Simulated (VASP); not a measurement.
# Pt (P6_3/mmc) in VASP: single point with BLYP

Aim: the single point of Pt with BLYP.

Everything below comes from runs of VASP 6.6.1. Logs are shortened: lines on timing, memory, paths and dates and some standing lists are left out, and cuts for length are marked.

## 1. The cell of the first run

Symmetry: P6_3/mmc, No. 194, hexagonal system. Conventional cell: a = 2.723 Å, b = 2.723 Å, c = 9.162 Å, α = 90.00°, β = 90.00°, γ = 120.00°. Pt (site symmetry -3m) has 12 Pt at 2.72 to 2.78 Å within 3.6 Å. Within 3.6 Å of Pt (site symmetry -6m2) lie 12 Pt at 2.72 to 2.78 Å.

This isn't the form of Pt at room conditions, which is fcc.

## 2. Single point, BLYP (14.71 Å³/atom)

INCAR

```
SYSTEM = Pt
PREC = Accurate ; ENCUT = 570
EDIFF = 1E-6 ; ISMEAR = -1
SIGMA = 0.1 ; LREAL = .False.
LASPH = .True. ; NELM = 120
ALGO = Normal ; ISIF = 2
LWAVE = .False. ; LCHARG = .False.
GGA = B5 ; ALDAX = 1.0
AGGAX = 1.0 ; AGGAC = 1.0
ALDAC = 0.0 ; NBANDS = 44
GGA_COMPAT = .False.
```

KPOINTS

```
regular mesh
0
Gamma
  14 14 4
  0 0 0
```

POSCAR

```
Pt
1.0
    2.7231093011      0.0000000000      0.0000000000
   -1.3615546506      2.3582818321      0.0000000000
    0.0000000000      0.0000000000      9.1615425505
Pt
4
Direct
    1.0000000000      1.0000000000      0.0000000000
    1.0000000000      1.0000000000      0.5000000000
    0.3333333333      0.6666666667      0.2500000000
    0.6666666667      0.3333333333      0.7500000000
```

Potentials or basis: VASP PAW PBE potentials, release 64 (Pt_sv_GW).

Started as:

```sh
$ cat potpaw_PBE.64/Pt_sv_GW/POTCAR > POTCAR
$ mpirun -np 1 vasp_std > vasp.out
```

OUTCAR:

```text
SYSTEM = Pt
   PREC = Accurate
   ENCUT = 570
   EDIFF = 1E-6
   ISMEAR = -1
   LREAL = .False.
   LASPH = .True.
   NELM = 120
   ISIF = 2
   GGA = B5

 ion  position               nearest neighbor table
   1  0.000  0.000  0.000-   3 2.78   4 2.78   4 2.78   3 2.78   4 2.78   3 2.78
   2  0.000  0.000  0.500-   3 2.78   4 2.78   4 2.78   3 2.78   4 2.78   3 2.78
   3  0.333  0.667  0.250-   1 2.78   2 2.78   1 2.78   2 2.78   1 2.78   2 2.78
   4  0.667  0.333  0.750-   1 2.78   2 2.78   1 2.78   2 2.78   1 2.78   2 2.78

  LATTYP: Found a hexagonal cell.
 ALAT       =     2.7231093011
 C/A-ratio  =     3.3643682781

  Lattice vectors:

 A1 = (   2.7231093011,   0.0000000000,   0.0000000000)
 A2 = (  -1.3615546506,   2.3582818321,   0.0000000000)
 A3 = (   0.0000000000,   0.0000000000,   9.1615425505)

Analysis of symmetry for initial positions (statically):
=====================================================================
 Subroutine PRICEL returns:
 Original cell was already a primitive cell.

 Routine SETGRP: Setting up the symmetry group for a
 hexagonal supercell.

 Subroutine GETGRP returns: Found 24 space group operations
 (whereof 12 operations were pure point group operations)
 out of a pool of 24 trial point group operations.

The static configuration has the point symmetry D_3d.
 The point group associated with its full space group is D_6h.

Analysis of symmetry for dynamics (positions and initial velocities):
=====================================================================
 Subroutine PRICEL returns:
 Original cell was already a primitive cell.

 Routine SETGRP: Setting up the symmetry group for a
 hexagonal supercell.

 Subroutine GETGRP returns: Found 24 space group operations
 (whereof 12 operations were pure point group operations)
 out of a pool of 24 trial point group operations.

The dynamic configuration has the point symmetry D_3d.
 The point group associated with its full space group is D_6h.

 Subroutine INISYM returns: Found 24 space group operations
 (whereof 12 operations are pure point group operations),
 and found     1 'primitive' translations

----------------------------------------------------------------------------------------

                                     Primitive cell

  volume of cell :      58.8341

  direct lattice vectors                    reciprocal lattice vectors
     2.723109301  0.000000000  0.000000000     0.367227272  0.212018764  0.000000000
    -1.361554651  2.358281832  0.000000000     0.000000000  0.424037529  0.000000000
[... 90 lines left out ...]
   LREAL  =      F    real-space projection
   EDIFFG = 0.1E-04   stopping-criterion for IOM
   NSW    =      0    number of steps for IOM
   IBRION =     -1    ionic relax: 0-MD 1-quasi-New 2-CG
   NFREE  =      0    steps in history (QN), initial steepest desc. (CG)
   ISIF   =      2    stress and relaxation
   ISYM   =      2    0-nonsym 1-usesym 2-fastsym
   POTIM  = 0.5000    time-step for ionic-motion
   TEBEG  =    0.0;   TEEND  =   0.0 temperature during run
   PSTRESS=    0.0 pullay stress
   NELECT =      72.0000    total number of electrons
   NUPDOWN=      -1.0000    fix difference up-down
   EMIN   =  10.00;   EMAX   =-10.00  energy-range for DOS
   EFERMI =   0.00;   METHOD = LEGACY
   ISMEAR =    -1;   SIGMA  =   0.10  broadening in eV -4-tet -1-fermi 0-gaus
   EFERMI_NEDOS =   21; number of points for ismear=-14 and -15
   IALGO  =     38    algorithm
   IMIX   =      4    mixing-type and parameters
     AMIX     =   0.40;   BMIX     =  1.00
     AMIX_MAG =   1.60;   BMIX_MAG =  1.00
  volume/ion in A,a.u.               =      14.71        99.26
  Fermi-wavevector in a.u.,A,eV,Ry     =   1.751093  3.309086 41.719906  3.066327
  Thomas-Fermi vector in A             =   2.821685
   LORBIT       =      0    0 simple, 1 ext, 2 COOP (PROOUT), +10 PAW based schemes
   GGA     = B5    functional components
   LHFCALC =     F    Hartree Fock is set to
   AEXX    =    0.0000 exact exchange contribution
   IVDW    =     0    specifies the selected vdW correction
   LEPSILON=     F    determine dielectric tensor
   LRPA    =     F    only Hartree local field effects (RPA)
 non-spin polarized calculation
  energy-cutoff  :      570.00
  volume of cell :       58.83
 maximum number of plane-waves:      1836
 NGX is ok and might be reduce to    24

 number of electron      72.0000000 magnetization

 Free energy of the ion-electron system (eV)
  ---------------------------------------------------
  ext. energy  EPLUGINS =         0.00000000
  ---------------------------------------------------
  free energy    TOTEN  =       -19.40468113 eV

  energy without entropy =      -19.19492658  energy(sigma->0) =      -19.29980385

 E-fermi :  11.7954     XC(G=0): -13.5635

 val. band max:       11.7921892592   @ k =   0.4286   0.0714   0.2500
 cond. band min:      11.7955135730   @ k =   0.2143   0.0000   0.0000
 fundamental gap:      0.0033243137
 Fermi energy:        11.7954173596

 k-point     1 :       0.0000    0.0000    0.0000
  band No.  band energies     occupation
      1     -86.3488      2.00000
      2     -86.3418      2.00000
      3     -86.3104      2.00000
      4     -86.3022      2.00000
      5     -41.0226      2.00000
      6     -40.8072      2.00000
[... 1117 lines left out ...]
     43      20.1546      0.00000
     44      21.0911      0.00000

 [... further k-points ...]

------------------------ aborting loop because EDIFF is reached ----------------------------------------

  FORCE on cell =-STRESS in cart. coord.  units (eV):
  Direction    XX          YY          ZZ          XY          YZ          ZX
  --------------------------------------------------------------------------------------
  -------------------------------------------------------------------------------------
  Total       13.2656273     13.2656273     12.3224113     -0.0000000     -0.0000000     -0.0000000
  in kB      361.2509443    361.2509443    335.5651897     -0.0000000     -0.0000000     -0.0000000
  external PRESSURE =     352.6890261 kB  Pullay stress =       0.0000000 kB

 VOLUME and BASIS-vectors are now :
 -----------------------------------------------------------------------------
  energy-cutoff  :      570.00
  volume of cell :       58.83
      direct lattice vectors                 reciprocal lattice vectors
     2.723109301  0.000000000  0.000000000     0.367227272  0.212018764  0.000000000
    -1.361554651  2.358281832  0.000000000     0.000000000  0.424037529  0.000000000
     0.000000000  0.000000000  9.161542551     0.000000000  0.000000000  0.109151924

 POSITION                                       TOTAL-FORCE (eV/Angst)
 -----------------------------------------------------------------------------------
      0.00000      0.00000      0.00000         0.000000      0.000000     -0.000000
      0.00000      0.00000      4.58077         0.000000      0.000000     -0.000000
     -0.00000      1.57219      2.29039         0.000000     -0.000000      0.000000
      1.36155      0.78609      6.87116        -0.000000      0.000000     -0.000000
 -----------------------------------------------------------------------------------
    total drift:                               -0.000000      0.000000     -0.000000

  FREE ENERGIE OF THE ION-ELECTRON SYSTEM (eV)
  ---------------------------------------------------
  free  energy   TOTEN  =       -19.4046811302 eV

  energy  without entropy=      -19.1949265790  energy(sigma->0) =      -19.29980385
```

OSZICAR:

```text
N       E                     dE             d eps       ncg     rms          rms(c)
DAV:   1     0.986851470771E+03    0.98685E+03   -0.55245E+04  6832   0.195E+03
DAV:   2     0.203182852698E+02   -0.96653E+03   -0.94595E+03  7244   0.707E+02
DAV:   3    -0.225911553090E+02   -0.42909E+02   -0.41907E+02  7288   0.137E+02
DAV:   4    -0.232970193282E+02   -0.70586E+00   -0.70051E+00  7096   0.178E+01
DAV:   5    -0.233061231528E+02   -0.91038E-02   -0.90894E-02  7124   0.176E+00    0.159E+02
DAV:   6    -0.195954642484E+02    0.37107E+01   -0.89611E+00  6888   0.180E+01    0.858E+01
DAV:   7    -0.195149055830E+02    0.80559E-01   -0.21099E+00  7200   0.816E+00    0.997E+00
DAV:   8    -0.195751920282E+02   -0.60286E-01   -0.19443E+00  7712   0.825E+00    0.533E+00
DAV:   9    -0.194041206451E+02    0.17107E+00   -0.93739E-01  7652   0.531E+00    0.752E-01
DAV:  10    -0.194048375701E+02   -0.71692E-03   -0.50001E-02  6824   0.131E+00    0.790E-01
DAV:  11    -0.194047958913E+02    0.41679E-04   -0.13095E-03  7132   0.251E-01    0.547E-01
DAV:  12    -0.194046928786E+02    0.10301E-03   -0.10167E-03  7092   0.221E-01    0.358E-01
DAV:  13    -0.194046805928E+02    0.12286E-04   -0.15692E-04  6824   0.106E-01    0.111E-01
DAV:  14    -0.194046811302E+02   -0.53745E-06   -0.45163E-06  5664   0.160E-02
   1 F= -.19404681E+02 E0= -.19299804E+02  d E =-.209755E+00
```

Wall time 8.9 min (1 thread of AMD EPYC 7R43 (Zen 3), shared host); peak memory 0.25 GiB.

What came out:

| Quantity | Value |
| --- | --- |
| Free energy | -19.4047 eV |
| Pressure | 35.3 GPa |
| Band gap on the k mesh | zero (bands 36 and 37 overlap by 1.47 eV) |

Stress tensor (GPa, compression positive):
```
36.13  0.00  0.00
 0.00 36.13  0.00
 0.00  0.00 33.56
```

Levels at points of the mesh, in eV from the Fermi level:
```tsv
k point	band 34	band 35	band 36	band 37	band 38	band 39
(0.00, 0.00, 0.00)	-1.42	-1.42	-0.97	-0.97	-0.49	-0.15
(0.50, 0.00, 0.00)	0.35	0.36	0.38	0.45	1.22	3.35
(0.00, 0.00, 0.50)	-1.77	-1.77	-1.77	-0.50	-0.50	-0.50
(0.50, 0.00, 0.50)	0.21	0.42	0.42	2.16	2.16	3.21
```

Caveat: the cell stands under pressure; the PAW data sets were made with another functional, which shifts forces and pressure a little; spin-orbit coupling is left out, which moves the levels of the heavy elements.
